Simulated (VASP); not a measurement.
# NaHF2 in VASP: further runs

NaHF2 is run at these levels: LDA; tasks: single point.

Program: VASP 6.6.1. These are calculated values, not measurements. Logs are shortened: lines on timing, memory, paths and dates and some standing lists are left out, and cuts for length are marked.

### Step 1. The cell of the first run

The typed cell holds 4 atoms: a = 5.050 Å, b = 5.050 Å, c = 5.050 Å, α = 40.03°, β = 40.03°, γ = 40.03°.

### Step 2. Single point, LDA (atom 1 (Na) moved by (-0.600, -0.300) A along x and y)

The input, INCAR:

```
SYSTEM = NaHF2
PREC = Accurate
ENCUT = 520
EDIFF = 1E-7
ISMEAR = 0
SIGMA = 0.05
LREAL = .FALSE.
LASPH = .TRUE.
NELM = 100
ALGO = Normal
ISIF = 2
LWAVE = .FALSE.
LCHARG = .FALSE.
NBANDS = 19
```

The input, KPOINTS:

```
regular mesh
0
G
  9 9 9
  0 0 0
```

The input, POSCAR:

```
NaHF2
1.0
    1.7284452171      0.9979183114      4.6388706988
   -1.7284452171      0.9979183114      4.6388706988
    0.0000000000     -1.9958366228      4.6388706988
Na H F
1 1 2
Direct
   -0.2236706935      0.1234620904      0.1002086031
    0.5000000000      0.5000000000      0.5000000000
    0.4100000000      0.4100000000      0.4100000000
    0.5900000000      0.5900000000      0.5900000000
```

Potentials or basis: VASP PAW LDA potentials, release 64 (Na_pv, H, F).

The run is started by

```sh
$ cat potpaw_LDA.64/Na_pv/POTCAR potpaw_LDA.64/H/POTCAR potpaw_LDA.64/F/POTCAR > POTCAR
$ mpirun -np 1 vasp_std > vasp.out
```

OUTCAR:

```text
SYSTEM = NaHF2
   PREC = Accurate
   ENCUT = 520
   EDIFF = 1E-7
   ISMEAR = 0
   LREAL = .FALSE.
   LASPH = .TRUE.
   NELM = 100
   ISIF = 2

 ion  position               nearest neighbor table
   1  0.776  0.123  0.100-   3 1.70   4 2.02   4 2.09
   2  0.500  0.500  0.500-   3 1.25   4 1.25
   3  0.410  0.410  0.410-   2 1.25   1 1.70
   4  0.590  0.590  0.590-   2 1.25   1 2.02   1 2.09

  LATTYP: Found a trigonal (rhomboedric) cell.
 ALAT       =     5.0499985332
 COS(alpha) =     0.7657073146

  Lattice vectors:

 A1 = (   1.7284452171,   0.9979183114,   4.6388706988)
 A2 = (  -1.7284452171,   0.9979183114,   4.6388706988)
 A3 = (   0.0000000000,  -1.9958366228,   4.6388706988)

Analysis of symmetry for initial positions (statically):
=====================================================================
 Subroutine PRICEL returns:
 Original cell was already a primitive cell.

 Routine SETGRP: Setting up the symmetry group for a
 trigonal (rhombohedral) supercell.

 Subroutine GETGRP returns: Found  1 space group operations
 (whereof  1 operations were pure point group operations)
 out of a pool of 12 trial point group operations.

The static configuration has the point symmetry C_1 .

Analysis of symmetry for dynamics (positions and initial velocities):
=====================================================================
 Subroutine PRICEL returns:
 Original cell was already a primitive cell.

 Routine SETGRP: Setting up the symmetry group for a
 trigonal (rhombohedral) supercell.

 Subroutine GETGRP returns: Found  1 space group operations
 (whereof  1 operations were pure point group operations)
 out of a pool of 12 trial point group operations.

The dynamic configuration has the point symmetry C_1 .

 Subroutine INISYM returns: Found  1 space group operations
 (whereof  1 operations are pure point group operations),
 and found     1 'primitive' translations

----------------------------------------------------------------------------------------

                                     Primitive cell

  volume of cell :      48.0081

  direct lattice vectors                    reciprocal lattice vectors
     1.728445217  0.997918311  4.638870699     0.289277320  0.167014339  0.071856569
    -1.728445217  0.997918311  4.638870699    -0.289277320  0.167014339  0.071856569
[... 89 lines left out ...]
   EDIFF  = 0.1E-06   stopping-criterion for ELM
   LREAL  =      F    real-space projection
   EDIFFG = 0.1E-05   stopping-criterion for IOM
   NSW    =      0    number of steps for IOM
   IBRION =     -1    ionic relax: 0-MD 1-quasi-New 2-CG
   NFREE  =      0    steps in history (QN), initial steepest desc. (CG)
   ISIF   =      2    stress and relaxation
   ISYM   =      2    0-nonsym 1-usesym 2-fastsym
   POTIM  = 0.5000    time-step for ionic-motion
   TEBEG  =    0.0;   TEEND  =   0.0 temperature during run
   PSTRESS=    0.0 pullay stress
   NELECT =      22.0000    total number of electrons
   NUPDOWN=      -1.0000    fix difference up-down
   EMIN   =  10.00;   EMAX   =-10.00  energy-range for DOS
   EFERMI =   0.00;   METHOD = LEGACY
   ISMEAR =     0;   SIGMA  =   0.05  broadening in eV -4-tet -1-fermi 0-gaus
   EFERMI_NEDOS =   21; number of points for ismear=-14 and -15
   IALGO  =     38    algorithm
   IMIX   =      4    mixing-type and parameters
     AMIX     =   0.40;   BMIX     =  1.00
     AMIX_MAG =   1.60;   BMIX_MAG =  1.00
  volume/ion in A,a.u.               =      12.00        80.99
  Fermi-wavevector in a.u.,A,eV,Ry     =   1.262150  2.385118 21.674393  1.593023
  Thomas-Fermi vector in A             =   2.395573
   LORBIT       =      0    0 simple, 1 ext, 2 COOP (PROOUT), +10 PAW based schemes
   GGA     = CA    functional components
   LHFCALC =     F    Hartree Fock is set to
   AEXX    =    0.0000 exact exchange contribution
   IVDW    =     0    specifies the selected vdW correction
   LEPSILON=     F    determine dielectric tensor
   LRPA    =     F    only Hartree local field effects (RPA)
 non-spin polarized calculation
 Gauss-broadening in eV      SIGMA  =   0.05
  energy-cutoff  :      520.00
  volume of cell :       48.01
 maximum number of plane-waves:      1314
 NGX is ok and might be reduce to    40
   NGX = 19   NGY = 19   NGZ = 19

 number of electron      21.9999997 magnetization

 Free energy of the ion-electron system (eV)
  ---------------------------------------------------
  ext. energy  EPLUGINS =         0.00000000
  ---------------------------------------------------
  free energy    TOTEN  =       -17.35094223 eV

  energy without entropy =      -17.35094223  energy(sigma->0) =      -17.35094223

 E-fermi :  -3.9938     XC(G=0):  -8.7513

 val. band max:       -4.3077284014   @ k =   0.4444   0.4444   0.4444
 cond. band min:       2.0053623239   @ k =   0.0000   0.0000   0.0000
 fundamental gap:      6.3130907253
 Fermi energy:        -3.9937778788

 k-point     1 :       0.0000    0.0000    0.0000
  band No.  band energies     occupation
      1     -24.3888      2.00000
      2     -23.7049      2.00000
      3     -22.0503      2.00000
      4     -21.9778      2.00000
      5     -21.2783      2.00000
      6      -8.6753      2.00000
[... 505 lines left out ...]
      6      -8.3706      2.00000
[... 11 lines left out ...]
     18      14.7038      0.00000
     19      15.7769      0.00000

 [... further k-points ...]

------------------------ aborting loop because EDIFF is reached ----------------------------------------

  FORCE on cell =-STRESS in cart. coord.  units (eV):
  Direction    XX          YY          ZZ          XY          YZ          ZX
  --------------------------------------------------------------------------------------
  -------------------------------------------------------------------------------------
  Total        3.8501074      1.9865430     -1.0851615      1.7606948     -2.7068541     -3.7957298
  in kB      128.4899922     66.2970835    -36.2151950     58.7598296    -90.3360932   -126.6752416
  external PRESSURE =      52.8572936 kB  Pullay stress =       0.0000000 kB

 VOLUME and BASIS-vectors are now :
 -----------------------------------------------------------------------------
  energy-cutoff  :      520.00
  volume of cell :       48.01
      direct lattice vectors                 reciprocal lattice vectors
     1.728445217  0.997918311  4.638870699     0.289277320  0.167014339  0.071856569
    -1.728445217  0.997918311  4.638870699    -0.289277320  0.167014339  0.071856569
     0.000000000 -1.995836623  4.638870699     0.000000000 -0.334028677  0.071856569

 POSITION                                       TOTAL-FORCE (eV/Angst)
 -----------------------------------------------------------------------------------
      1.12845      0.69792      4.63887         4.241956      2.283590     -2.864211
      0.00000      0.00000      6.95831        -0.128986     -0.068315     -0.032001
      0.00000      0.00000      5.70581        -3.751417     -2.315489      5.571039
      0.00000      0.00000      8.21080        -0.361552      0.100214     -2.674827
 -----------------------------------------------------------------------------------
    total drift:                                0.000127      0.000010     -0.000047

  FREE ENERGIE OF THE ION-ELECTRON SYSTEM (eV)
  ---------------------------------------------------
  free  energy   TOTEN  =       -17.3509422258 eV

  energy  without entropy=      -17.3509422258  energy(sigma->0) =      -17.35094223
```

stdout:

```text
POSCAR found type information on POSCAR NaH F
 POSCAR found :  3 types and       4 ions
 scaLAPACK will be used
 LDA part: xc-table for (Slater(with rela. corr.)+CA(PZ))
 , standard interpolation
 POSCAR, INCAR and KPOINTS ok, starting setup
 FFT: planning ... GRIDC
 FFT: planning ... GRID_SOFT
 FFT: planning ... GRID
 WAVECAR not read
 entering main loop
```

It took 4.9 min on 1 thread of AMD EPYC 9R45 (Zen 5), shared host; peak memory 0.38 GiB.

Results:

* Free energy: -17.3509 eV
* Pressure: 5.3 GPa
* Largest force: 7.104 eV/Å
* Band gap on the k mesh: 6.31 eV (least direct gap 6.48 eV)

Forces on the atoms (eV/Å):
```
Na   4.242  2.284 -2.864
H   -0.129 -0.068 -0.032
F   -3.751 -2.315  5.571
F   -0.362  0.100 -2.675
```

Stress tensor (GPa, compression positive):
```
 12.85   5.88 -12.67
  5.88   6.63  -9.03
-12.67  -9.03  -3.62
```

Levels at points of the mesh, in eV from the valence-band top:
```
           k point  band 9  band 10  band 11  band 12  band 13  band 14
(0.00, 0.00, 0.00)   -0.32    -0.29    -0.17     6.31    12.76    13.59
```

Caveat: the cell differs from its parent crystal (atom 1 (Na) moved by (-0.600, -0.300) A along x and y); the stress differs along the axes, from -4 to 13 GPa; forces of over 1 eV/Å act on the atoms, so gaps and moduli don't describe the material at rest.

### Step 3. Single point, LDA (atom 1 (Na) moved by (+0.000, -0.300) A along x and y)

The input, INCAR:

```
ALGO = Normal ; EDIFF = 1E-7
ENCUT = 520 ; ISIF = 2
ISMEAR = 0 ; LASPH = True
LCHARG = True ; LELF = True
LREAL = False ; LVHAR = True
LWAVE = False ; NBANDS = 19
NELM = 100 ; PREC = Accurate
SIGMA = 0.05
```

The input, KPOINTS:

```
k-points
0
Gamma
  9 9 9
```

Changes to POSCAR since step 2:

```diff
@@ -8,3 +8,3 @@
 Direct
-   -0.2236706935      0.1234620904      0.1002086031
+   -0.0501043016     -0.0501043016      0.1002086031
     0.5000000000      0.5000000000      0.5000000000
```

Potentials or basis: VASP PAW LDA potentials, release 64 (Na_pv, H, F).

The run is started by

```sh
$ cat potpaw_LDA.64/Na_pv/POTCAR potpaw_LDA.64/H/POTCAR potpaw_LDA.64/F/POTCAR > POTCAR
$ mpirun -np 1 vasp_std > vasp.out
```

It took 2.4 min on 1 thread of AMD EPYC 9R45 (Zen 5), shared host; peak memory 0.27 GiB.

It converged, with:

- Free energy: -18.3367 eV
- Pressure: -4.9 GPa
- Largest force: 2.640 eV/Å
- Band gap on the k mesh: 6.33 eV (least direct gap 6.56 eV)

Forces in eV/Å, atoms in the order of the input:
```
Na   0.000  1.176  0.195
H    0.000 -0.043  0.002
F    0.000 -0.275  2.300
F    0.000 -0.858 -2.497
```

Stress tensor (GPa, compression positive):
```
 -0.42   0.00   0.00
  0.00   1.53   2.20
  0.00   2.20 -15.94
```

Levels at points of the mesh, in eV from the valence-band top:
```csv
k point,band 9,band 10,band 11,band 12,band 13,band 14
"(0.00, 0.00, 0.00)",-0.31,-0.27,-0.23,6.33,12.79,13.94
```

Caveat: the cell differs from its parent crystal (atom 1 (Na) moved by (+0.000, -0.300) A along x and y); the stress differs along the axes, from -16 to 2 GPa; forces of over 1 eV/Å act on the atoms, so gaps and moduli don't describe the material at rest. A k mesh can miss the band edges.
